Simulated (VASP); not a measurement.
# ZrSe2 in VASP: single point with PBE+D3(BJ)

Aim: the single point of ZrSe2 with PBE+D3(BJ).

All numbers are computed with VASP 6.6.1; they aren't measurements. Logs are shortened: lines on timing, memory, paths and dates and some standing lists are left out, and cuts for length are marked.

### Step 1. The cell of the first run

The cell holds a slab with vacuum, 3 atoms: a = 3.692 Å, b = 3.692 Å, c = 24.402 Å, α = 90.00°, β = 90.00°, γ = 120.00°.

### Step 2. Single point, PBE+D3(BJ)

Contents of INCAR:

```
ALGO     = Normal         # electronic algorithm
DIPOL    = 0.5 0.5 0.250
EDIFF    = 1E-6           # SCF threshold, eV
ENCUT    = 400            # plane-wave cutoff, eV
GGA      = PE             # functional
GGA_COMPAT= F            
IDIPOL   = 3            
ISIF     = 2              # what is computed and relaxed
ISMEAR   = 0              # smearing method
IVDW     = 12             # dispersion correction
LASPH    = T              # aspherical terms in the spheres
LCHARG   = T              # write CHGCAR
LDIPOL   = T            
LELF     = T              # ELF
LREAL    = F              # projectors in reciprocal space
LVACPOTAV= T            
LVHAR    = T            
LWAVE    = F              # write WAVECAR
NBANDS   = 19             # bands
NELM     = 120            # most SCF steps
NELMDL   = -8           
PREC     = Accurate       # precision mode
SIGMA    = 0.1            # smearing width, eV
```

Contents of KPOINTS:

```
k-points
0
Gamma
  9 9 1
```

Contents of POSCAR:

```
ZrSe2
1.0
    3.6923460357      0.0000000000      0.0000000000
   -1.8461730179      3.1976654665      0.0000000000
    0.0000000000      0.0000000000     24.4017234008
Zr Se
1 2
Direct
    0.0000000000      0.0000000000      0.2497283839
    0.3333333333      0.6666666667      0.3150435637
    0.6666666667      0.3333333333      0.1844132042
```

Potentials or basis: VASP PAW PBE potentials, release 64 (Zr_sv, Se).

Started as:

```console
cat potpaw_PBE.64/Zr_sv/POTCAR potpaw_PBE.64/Se/POTCAR > POTCAR
mpirun -np 1 vasp_std > vasp.out
```

OUTCAR:

```text
EDIFF = 1E-6
   ENCUT = 400
   GGA = PE
   ISIF = 2
   ISMEAR = 0
   IVDW = 12
   LASPH = T
   LREAL = F
   NELM = 120
   NELMDL = -8
   PREC = Accurate
 IVDW          = 12

 ion  position               nearest neighbor table
   1  0.000  0.000  0.250-   3 2.66   3 2.66   3 2.66   2 2.66   2 2.66   2 2.66
   2  0.333  0.667  0.315-   1 2.66   1 2.66   1 2.66
   3  0.667  0.333  0.184-   1 2.66   1 2.66   1 2.66

  LATTYP: Found a hexagonal cell.
 ALAT       =     3.6923460357
 C/A-ratio  =     6.6087314582

  Lattice vectors:

 A1 = (   3.6923460357,   0.0000000000,   0.0000000000)
 A2 = (  -1.8461730179,   3.1976654665,   0.0000000000)
 A3 = (   0.0000000000,   0.0000000000,  24.4017234008)

Analysis of symmetry for initial positions (statically):
=====================================================================
 Subroutine PRICEL returns:
 Original cell was already a primitive cell.

 Routine SETGRP: Setting up the symmetry group for a
 hexagonal supercell.

 Subroutine GETGRP returns: Found 12 space group operations
 (whereof  6 operations were pure point group operations)
 out of a pool of 24 trial point group operations.

The static configuration has the point symmetry C_3v.
 The point group associated with its full space group is D_3d.

Analysis of symmetry for dynamics (positions and initial velocities):
=====================================================================
 Subroutine PRICEL returns:
 Original cell was already a primitive cell.

 Routine SETGRP: Setting up the symmetry group for a
 hexagonal supercell.

 Subroutine GETGRP returns: Found 12 space group operations
 (whereof  6 operations were pure point group operations)
 out of a pool of 24 trial point group operations.

The dynamic configuration has the point symmetry C_3v.
 The point group associated with its full space group is D_3d.

 Subroutine INISYM returns: Found 12 space group operations
 (whereof  6 operations are pure point group operations),
 and found     1 'primitive' translations

----------------------------------------------------------------------------------------

                                     Primitive cell

  volume of cell :     288.1084

  direct lattice vectors                    reciprocal lattice vectors
     3.692346036  0.000000000  0.000000000     0.270830521  0.156364074  0.000000000
    -1.846173018  3.197665467  0.000000000     0.000000000  0.312728148  0.000000000
     0.000000000  0.000000000 24.401723401     0.000000000  0.000000000  0.040980712

  length of vectors
     3.692346036  3.692346036 24.401723401     0.312728148  0.312728148  0.040980712

  position of ions in fractional coordinates (direct lattice)
     0.000000000  0.000000000  0.249728384
     0.333333333  0.666666667  0.315043564
     0.666666667  0.333333333  0.184413204

  ion indices of the primitive-cell ions
   primitive index   ion index
                 1           1
                 2           2
                 3           3

----------------------------------------------------------------------------------------

 KPOINTS: k-points

Automatic generation of k-mesh.
 Grid dimensions read from file:
 generate k-points for:    9    9    1

 Generating k-lattice:

  Cartesian coordinates                     Fractional coordinates (reciprocal lattice)
     0.030092280  0.017373786  0.000000000     0.111111111 -0.000000000  0.000000000
     0.000000000  0.034747572  0.000000000     0.000000000  0.111111111  0.000000000
     0.000000000  0.000000000  0.040980712     0.000000000  0.000000000  1.000000000

  Length of vectors
     0.034747572  0.034747572  0.040980712

  Shift w.r.t. Gamma in fractional coordinates (k-lattice)
     0.000000000  0.000000000  0.000000000

 Subroutine IBZKPT returns following result:
 ===========================================

 Found     12 irreducible k-points:

 Following reciprocal coordinates:
            Coordinates               Weight
  0.000000  0.000000  0.000000      1.000000
  0.111111 -0.000000  0.000000      6.000000
  0.222222 -0.000000  0.000000      6.000000
  0.333333 -0.000000  0.000000      6.000000
  0.444444 -0.000000  0.000000      6.000000
  0.111111  0.111111  0.000000      6.000000
  0.222222  0.111111  0.000000     12.000000
  0.333333  0.111111  0.000000     12.000000
  0.444444  0.111111  0.000000      6.000000
  0.222222  0.222222  0.000000      6.000000
  0.333333  0.222222  0.000000     12.000000
  0.333333  0.333333  0.000000      2.000000
   k-points           NKPTS =     12   k-points in BZ     NKDIM =     12   number of bands    NBANDS=     19
   number of dos      NEDOS =    301   number of ions     NIONS =      3
   total plane-waves  NPLWV =  92160
   dimension x,y,z NGX =    24 NGY =   24 NGZ =  160
   dimension x,y,z NGXF=    48 NGYF=   48 NGZF=  320
   ions per type =               1   2
   NGX,Y,Z   is equivalent  to a cutoff of  10.81, 10.81, 10.90 a.u.
   NGXF,Y,Z  is equivalent  to a cutoff of  21.61, 21.61, 21.80 a.u.
 SYSTEM =  unknown system
   PREC   = accura    normal or accurate (medium, high low for compatibility)
   ISTART =      0    job   : 0-new  1-cont  2-samecut
   ICHARG =      2    charge: 1-file 2-atom 10-const
   ISPIN  =      1    spin polarized calculation?
   LNONCOLLINEAR =      F non collinear calculations
   LSORBIT =      F    spin-orbit coupling
   LASPH  =      T    aspherical Exc in radial PAW
   ENCUT  =  400.0 eV  29.40 Ry    5.42 a.u.   6.02  6.02 39.79*2*pi/ulx,y,z
   NELM   =    120;   NELMIN=  2; NELMDL= -8     # of ELM steps
   EDIFF  = 0.1E-05   stopping-criterion for ELM
   LREAL  =      F    real-space projection
   EDIFFG = 0.1E-04   stopping-criterion for IOM
   NSW    =      0    number of steps for IOM
   IBRION =     -1    ionic relax: 0-MD 1-quasi-New 2-CG
   NFREE  =      0    steps in history (QN), initial steepest desc. (CG)
   ISIF   =      2    stress and relaxation
   ISYM   =      2    0-nonsym 1-usesym 2-fastsym
   POTIM  = 0.5000    time-step for ionic-motion
   TEBEG  =    0.0;   TEEND  =   0.0 temperature during run
   PSTRESS=    0.0 pullay stress
   NELECT =      24.0000    total number of electrons
   NUPDOWN=      -1.0000    fix difference up-down
   EMIN   =  10.00;   EMAX   =-10.00  energy-range for DOS
   EFERMI =   0.00;   METHOD = LEGACY
   ISMEAR =     0;   SIGMA  =   0.10  broadening in eV -4-tet -1-fermi 0-gaus
   EFERMI_NEDOS =   21; number of points for ismear=-14 and -15
   IALGO  =     38    algorithm
   IMIX   =      4    mixing-type and parameters
     AMIX     =   0.40;   BMIX     =  1.00
     AMIX_MAG =   1.60;   BMIX_MAG =  1.00
  volume/ion in A,a.u.               =      96.04       648.08
  Fermi-wavevector in a.u.,A,eV,Ry     =   0.714979  1.351114  6.955229  0.511195
  Thomas-Fermi vector in A             =   1.803020
   LORBIT       =      0    0 simple, 1 ext, 2 COOP (PROOUT), +10 PAW based schemes
   GGA     = PE    functional components
   LHFCALC =     F    Hartree Fock is set to
   AEXX    =    0.0000 exact exchange contribution
   IVDW    =    12    specifies the selected vdW correction
   LEPSILON=     F    determine dielectric tensor
   LRPA    =     F    only Hartree local field effects (RPA)
 non-spin polarized calculation
 Gauss-broadening in eV      SIGMA  =   0.10
  energy-cutoff  :      400.00
  volume of cell :      288.11
 maximum number of plane-waves:      5298
   NGX = 13   NGY = 13   NGZ = 79

 dipolmoment           0.000000      0.000000     -0.000000 electrons x Angstroem

 number of electron      23.9999994 magnetization

 dipolmoment           0.000000      0.000000      0.000000 electrons x Angstroem

 Free energy of the ion-electron system (eV)
  ---------------------------------------------------
  ext. energy  EPLUGINS =         0.00000000
  ---------------------------------------------------
  free energy    TOTEN  =       -19.52427230 eV

  energy without entropy =      -19.52335313  energy(sigma->0) =      -19.52381272

 E-fermi :  -2.6714     XC(G=0):  -2.9002

 val. band max:       -2.7814938918   @ k =   0.0000   0.0000   0.0000
 cond. band min:      -2.5259818631   @ k =   0.4444  -0.0000   0.0000
 fundamental gap:      0.2555120287
 Fermi energy:        -2.6713635344

 k-point     1 :       0.0000    0.0000    0.0000
  band No.  band energies     occupation
      1     -52.1770      2.00000
      2     -30.2574      2.00000
      3     -30.1176      2.00000
      4     -30.1176      2.00000
      5     -16.0499      2.00000
      6     -15.1133      2.00000
[... 11 lines left out ...]
     18       1.7635      0.00000
     19       2.2507      0.00000

 k-point     2 :       0.1111   -0.0000    0.0000
  band No.  band energies     occupation
      1     -52.1750      2.00000
      2     -30.2504      2.00000
      3     -30.1466      2.00000
      4     -30.1238      2.00000
      5     -15.9289      2.00000
      6     -15.1049      2.00000
[... 11 lines left out ...]
     18       2.1156      0.00000
     19       2.4864      0.00000

 k-point     3 :       0.2222   -0.0000    0.0000
  band No.  band energies     occupation
      1     -52.1697      2.00000
      2     -30.2342      2.00000
      3     -30.2176      2.00000
      4     -30.1394      2.00000
      5     -15.6123      2.00000
      6     -15.0773      2.00000
[... 11 lines left out ...]
     18       2.8291      0.00000
     19       3.0836      0.00000

 k-point     4 :       0.3333   -0.0000    0.0000
  band No.  band energies     occupation
      1     -52.1638      2.00000
      2     -30.3007      2.00000
      3     -30.2119      2.00000
      4     -30.1570      2.00000
      5     -15.2781      2.00000
      6     -14.9807      2.00000
[... 143 lines left out ...]
     18       4.0268      0.00000
     19       4.1828      0.00000

 k-point    11 :       0.3333    0.2222    0.0000
  band No.  band energies     occupation
      1     -52.1582      2.00000
      2     -30.3208      2.00000
      3     -30.2295      2.00000
      4     -30.1933      2.00000
      5     -14.9899      2.00000
      6     -14.8279      2.00000
[... 11 lines left out ...]
     18       4.1324      0.00000
     19       4.4002      0.00000

 k-point    12 :       0.3333    0.3333    0.0000
  band No.  band energies     occupation
      1     -52.1571      2.00000
      2     -30.2836      2.00000
      3     -30.2836      2.00000
      4     -30.1902      2.00000
      5     -14.8675      2.00000
      6     -14.8675      2.00000
[... 11 lines left out ...]
     18       4.4542      0.00000
     19       5.1663      0.00000

------------------------ aborting loop because EDIFF is reached ----------------------------------------

 vacuum level on the upper side and lower side of the slab       (xc-potential included)        -0.129        -0.130

 Edisp (eV)   -0.84842

 E8    (eV) :    -0.4069

  FORCE on cell =-STRESS in cart. coord.  units (eV):
  Direction    XX          YY          ZZ          XY          YZ          ZX
  --------------------------------------------------------------------------------------
  -------------------------------------------------------------------------------------
  Total       1.58783     1.58783     0.97862    -0.00000     0.00000    -0.00000
  in kB       8.82998     8.82998     5.44210    -0.00000     0.00000    -0.00000
  external pressure =        7.70 kB  Pullay stress =        0.00 kB

 VOLUME and BASIS-vectors are now :
 -----------------------------------------------------------------------------
  energy-cutoff  :      400.00
  volume of cell :      288.11
      direct lattice vectors                 reciprocal lattice vectors
     3.692346036  0.000000000  0.000000000     0.270830521  0.156364074  0.000000000
    -1.846173018  3.197665467  0.000000000     0.000000000  0.312728148  0.000000000
     0.000000000  0.000000000 24.401723401     0.000000000  0.000000000  0.040980712

 POSITION                                       TOTAL-FORCE (eV/Angst)
 -----------------------------------------------------------------------------------
      0.00000      0.00000      6.09380        -0.000000      0.000000     -0.000000
     -0.00000      2.13178      7.68761        -0.000000      0.000000      0.322011
      1.84617      1.06589      4.50000         0.000000     -0.000000     -0.322011
 -----------------------------------------------------------------------------------
    total drift:                                0.000000      0.000000      0.000003

  FREE ENERGIE OF THE ION-ELECTRON SYSTEM (eV)
  ---------------------------------------------------
  free  energy   TOTEN  =       -20.3726889937 eV

  energy  without entropy=      -20.3717698188  energy(sigma->0) =      -20.37222941

 vacuum level on the upper side and lower side of the slab         2.595         2.595
```

It used 64 s of CPU time on 1 thread of Intel Xeon 8481C, with other jobs on the host.

What came out:

```
Free energy                            : -20.3727 eV
Largest force                          : 0.322 eV/Å
Band gap on the k mesh                 : 0.26 eV (least direct gap 1.06 eV)
Dispersion energy per atom             : -0.283 eV
Ionisation potential of the upper face : 5.38 eV
```

Forces in eV/Å, atoms in the order of the input:
```
Zr   0.000  0.000  0.000
Se   0.000  0.000  0.322
Se   0.000  0.000 -0.322
```

Levels at points of the mesh, in eV from the valence-band top:
| k point | band 8 | band 9 | band 10 | band 11 | band 12 | band 13 | band 14 | band 15 | band 16 | band 17 |
| --- | --- | --- | --- | --- | --- | --- | --- | --- | --- | --- |
| (0.00, 0.00, 0.00) | -2.60 | -2.60 | -1.43 | 0.00 | 0.00 | 1.06 | 1.06 | 1.52 | 4.48 | 4.54 |

Caveat: semilocal functionals underestimate gaps, and a narrow one can read as zero.
